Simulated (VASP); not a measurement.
# ZnSe (I-4m2) in VASP: a series of runs, part 2 of 2

VASP 6.6.1. Earlier steps stand in the parts before.

### 4 Single point, PBEsol, non-collinear spin, zero start, spin-orbit coupling (film at in-plane strain +0.01)

INCAR reads:

```
PREC = Accurate
ENCUT = 520
EDIFF = 1E-6
ISMEAR = 0
SIGMA = 0.01
LREAL = F
LASPH = T
NELM = 150
ALGO = Normal
ISIF = 2
LWAVE = F
LCHARG = T
MAGMOM = 0 0 0 0 0 0
LORBIT = 11
LSORBIT = T
GGA_COMPAT = F
LORBMOM = T
GGA = PS
LVHAR = T
NBANDS = 30
```

KPOINTS reads:

```
regular mesh
0
Gamma
  8 8 8
```

POSCAR reads:

```
ZnSe
1.0
    2.8447584476      2.8447584476      0.0000000000
   -2.8447584476      2.8447584476      0.0000000000
    0.0000000000      2.8447584476      2.7830286550
Zn Se
1 1
Direct
    0.0000000000      0.0000000000      0.0000000000
    0.7500000000      0.2500000000      0.5000000000
```

Potentials or basis: VASP PAW PBE potentials, release 64 (Zn, Se).

Command:

```bash
> cat potpaw_PBE.64/Zn/POTCAR potpaw_PBE.64/Se/POTCAR > POTCAR
> mpirun -np 1 vasp_ncl > vasp.out
```

OUTCAR:

```text
PREC = Accurate
   ENCUT = 520
   EDIFF = 1E-6
   ISMEAR = 0
   LREAL = F
   LASPH = T
   NELM = 150
   ISIF = 2
   LORBIT = 11
   LSORBIT = T
   GGA = PS

 ion  position               nearest neighbor table
   1  0.000  0.000  0.000-   2 2.45   2 2.45   2 2.45   2 2.45
   2  0.750  0.250  0.500-   1 2.45   1 2.45   1 2.45   1 2.45

  LATTYP: Found a body centered tetragonal cell.
 ALAT       =     4.0230959783
 C/A-ratio  =     1.3835258567

  Lattice vectors:

 A1 = (   2.8447584476,   0.0000000000,  -2.7830286550)
 A2 = (  -2.8447584476,   0.0000000000,  -2.7830286550)
 A3 = (   0.0000000000,   2.8447584476,   2.7830286550)

Analysis of symmetry for initial positions (statically):
=====================================================================
 Subroutine PRICEL returns:
 Original cell was already a primitive cell.

 Routine SETGRP: Setting up the symmetry group for a
 body centered tetragonal supercell.

 Subroutine GETGRP returns: Found  8 space group operations
 (whereof  8 operations were pure point group operations)
[... 1059 lines left out ...]
     0.0000000     0.0000000     0.0000000     0.0000000     0.0000000     0.0000000     0.0000000
     0.0000000     0.0000000     0.0000000     0.0000000     0.0000000     0.0000000     0.0000000
     0.0000000     0.0000000     0.0000000     0.0000000     0.0000000     0.0000000     0.0000000
     0.0000000     0.0000000     0.0000000     0.0000000     0.0000000     0.0000000     0.0000000
     0.0000000     0.0000000     0.0000000     0.0000000     0.0000000     0.0000000     0.0000000
     0.0000000     0.0000000     0.0000000     0.0000000     0.0000000     0.0000000     0.0000000

 Ion:    2  E_soc:     -0.0370019
 l=   1
     0.0000000    -0.0061689    -0.0061382
    -0.0061689     0.0000000    -0.0061689
    -0.0061382    -0.0061689     0.0000000
 l=   2
     0.0000000    -0.0000040     0.0000000    -0.0000040    -0.0000043
    -0.0000040     0.0000000    -0.0000032    -0.0000039    -0.0000011
     0.0000000    -0.0000032     0.0000000    -0.0000032     0.0000000
    -0.0000040    -0.0000039    -0.0000032     0.0000000    -0.0000011
    -0.0000043    -0.0000011     0.0000000    -0.0000011     0.0000000
 l=   3
     0.0000000     0.0000000     0.0000000     0.0000000     0.0000000     0.0000000     0.0000000
     0.0000000     0.0000000     0.0000000     0.0000000     0.0000000     0.0000000     0.0000000
     0.0000000     0.0000000     0.0000000     0.0000000     0.0000000     0.0000000     0.0000000
     0.0000000     0.0000000     0.0000000     0.0000000     0.0000000     0.0000000     0.0000000
     0.0000000     0.0000000     0.0000000     0.0000000     0.0000000     0.0000000     0.0000000
     0.0000000     0.0000000     0.0000000     0.0000000     0.0000000     0.0000000     0.0000000
     0.0000000     0.0000000     0.0000000     0.0000000     0.0000000     0.0000000     0.0000000

 total charge

# of ion       s       p       d       tot
------------------------------------------
    1        0.540   0.458   9.785  10.784
    2        1.438   2.416   0.031   3.886
--------------------------------------------------
tot          1.978   2.875   9.816  14.669

 magnetization (x)

# of ion       s       p       d       tot
------------------------------------------
    1        0.000   0.000   0.000   0.000
    2        0.000  -0.000   0.000  -0.000
--------------------------------------------------
tot          0.000  -0.000   0.000   0.000

 magnetization (y)

# of ion       s       p       d       tot
------------------------------------------
    1        0.000   0.000   0.000   0.000
    2        0.000   0.000   0.000   0.000
--------------------------------------------------
tot          0.000   0.000   0.000   0.000

 magnetization (z)

# of ion       s       p       d       tot
------------------------------------------
    1        0.000   0.000   0.000   0.000
    2        0.000  -0.000   0.000   0.000
--------------------------------------------------
tot          0.000   0.000   0.000   0.000
```

OSZICAR:

```text
N       E                     dE             d eps       ncg     rms          rms(c)
DAV:   1     0.123443285740E+03    0.12344E+03   -0.82379E+03  5228   0.138E+03
DAV:   2     0.573111665933E+01   -0.11771E+03   -0.11044E+03  5284   0.321E+02
DAV:   3    -0.681689423404E+01   -0.12548E+02   -0.12374E+02  6108   0.101E+02
DAV:   4    -0.709861510298E+01   -0.28172E+00   -0.28128E+00  6000   0.154E+01
DAV:   5    -0.710010154862E+01   -0.14864E-02   -0.14864E-02  5976   0.110E+00    0.477E+00
DAV:   6    -0.681000024705E+01    0.29010E+00   -0.58305E-01  6978   0.295E+01    0.367E+00
DAV:   7    -0.679660651646E+01    0.13394E-01   -0.26224E-01  5880   0.450E+00    0.161E+00
DAV:   8    -0.679461005662E+01    0.19965E-02   -0.43989E-03  5880   0.698E-01    0.562E-01
DAV:   9    -0.679430530105E+01    0.30476E-03   -0.68870E-04  7172   0.557E-01    0.236E-01
DAV:  10    -0.679433888156E+01   -0.33581E-04   -0.14009E-04  5900   0.964E-02    0.523E-02
DAV:  11    -0.679437710272E+01   -0.38221E-04   -0.70129E-05  7306   0.179E-01    0.208E-02
DAV:  12    -0.679436960733E+01    0.74954E-05   -0.22393E-05  7326   0.118E-01    0.323E-03
DAV:  13    -0.679437008556E+01   -0.47823E-06   -0.52970E-06  6092   0.249E-02
   1 F= -.67943701E+01 E0= -.67943701E+01  d E =-.498583E-27  mag=    -0.0000     0.0000    -0.0000
```

stdout:

```text
POSCAR found type information on POSCAR ZnSe
 POSCAR found :  2 types and       2 ions
 scaLAPACK will be used
 -----------------------------------------------------------------------------
|                                                                             |
|                                                                             |
|     You enforced a specific xc type in the INCAR file but a different       |
|     I HOPE YOU KNOW WHAT YOU ARE DOING!                                     |
|                                                                             |
 -----------------------------------------------------------------------------

 LDA part: xc-table for (Slater+PW92), standard interpolation
 POSCAR, INCAR and KPOINTS ok, starting setup
 FFT: planning ... GRIDC
 FFT: planning ... GRID_SOFT
 FFT: planning ... GRID
 WAVECAR not read
 entering main loop
```

It took 7 min on 1 thread of Intel Xeon 8259CL, shared host; peak memory 0.39 GiB.

What came out:

| Quantity | Value |
| --- | --- |
| Free energy | -6.7944 eV |
| Pressure | -0.2 GPa |
| Net moment | 0.00 μB per cell |
| Valence electrons inside the program's atomic spheres | Zn 10.78; Se 3.89 |

Stress tensor (GPa, compression positive):
```
-0.44  0.00  0.00
 0.00 -0.44  0.00
 0.00  0.00  0.31
```

Moments on the atoms (μB; x, y, z):
```
Zn  0.00 0.00 0.00
Se  0.00 0.00 0.00
```

Caveat: the cell differs from its parent crystal (film at in-plane strain +0.01); the PAW data sets were made with another functional, which shifts forces and pressure a little.

### 5 Overview

```csv
cell,pressure (GPa),moment (μB)
"a = 3.963, b = 3.963, c = 3.985 Å, angles 60.2, 60.2, 90.0°, 2 atoms",0.6,0.00
"a = 4.003, b = 4.003, c = 3.982 Å, angles 59.8, 59.8, 90.0°, 2 atoms",0.1,0.00
"a = 4.023, b = 4.023, c = 3.980 Å, angles 59.6, 59.6, 90.0°, 2 atoms",-0.2,0.00
```

Alike in all rows: task single point; level PBEsol; potentials or basis VASP PAW PBE potentials, release 64 (Zn, Se); spin non-collinear, zero start, SOC; k mesh 8 × 8 × 8; cutoff (eV) 520; smearing gaussian 0.01 eV.

Caveats: the PAW data sets were made with another functional, which shifts forces and pressure a little.

Absolute energies hang on the potentials; compare differences alone.
